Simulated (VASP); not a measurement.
GaAs: relaxation of the atoms with PBE+D3(BJ)

The system is GaAs, a slab with vacuum.

```
CELL_PARAMETERS angstrom
4.18465 0.00000 0.00000
-2.09233 3.62402 0.00000
0.00000 0.00000 28.00000
ATOMIC_POSITIONS crystal
Ga 0.33333 0.66667 0.51049
As 0.66667 0.33333 0.48951
```

This cell differs from its parent crystal: biaxial strain +0.040.

```yaml
Program: VASP 6.6.1
Task: relaxation of the atoms
Functional: PBE
Dispersion: D3(BJ)
Potentials_or_basis: VASP PAW PBE potentials, release 64 (Ga_d, As)
Cutoff: 450 eV
k_mesh: 9 × 9 × 1
Occupations: gaussian, width 0.02 eV
Spin: no spin polarisation
Dipole_correction: yes
Further_INCAR_settings: ALGO = Normal; EDIFF = 1e-07; NELMDL = -8; IBRION = 2; EDIFFG = -0.01; NSW = 60
```

```json
{
  "Energy gained by relaxing": "2.2 meV/atom",
  "Ionic steps": "3",
  "Largest force after relaxing": "0.009 eV/Å",
  "Band gap on the k mesh": "0.37 eV, indirect (least direct gap 0.75 eV)",
  "Dispersion energy per atom": "-0.121 eV"
}
```

Forces in eV/Å, atoms in the order of the input:
```
Ga   0.000  0.000 -0.009
As   0.000  0.000  0.009
```

Step by step:
| step | energy change (eV) | largest force (eV/Å) | pressure (GPa) |
| --- | --- | --- | --- |
| 1 | 0.0000 | 0.1524 | -0.56 |
| 2 | -0.0019 | 0.1113 | -0.56 |
| 3 | -0.0043 | 0.0094 | -0.54 |

Final structure:
```xyz
2
Lattice="4.1847 0.0000 0.0000 -2.0923 3.6240 0.0000 0.0000 0.0000 28.0000" Properties=species:S:1:pos:R:3 pbc="T T T"
Ga    0.0000    2.4160   14.2664
As    2.0923    1.2080   13.7336
```

Levels at points of the mesh, in eV from the valence-band top:
```csv
k point,band 6,band 7,band 8,band 9,band 10,band 11,band 12,band 13
"(0.00, 0.00, 0.00)",-10.87,-2.36,-0.38,-0.38,0.37,3.49,4.65,4.65
```

Run time: 2.6 min on 1 thread of Intel(R) Xeon(R) 6975P-C (Granite Rapids), on a shared host, peak memory 0.48 GiB.

Caveat: the cell differs from its parent crystal (biaxial strain +0.040).
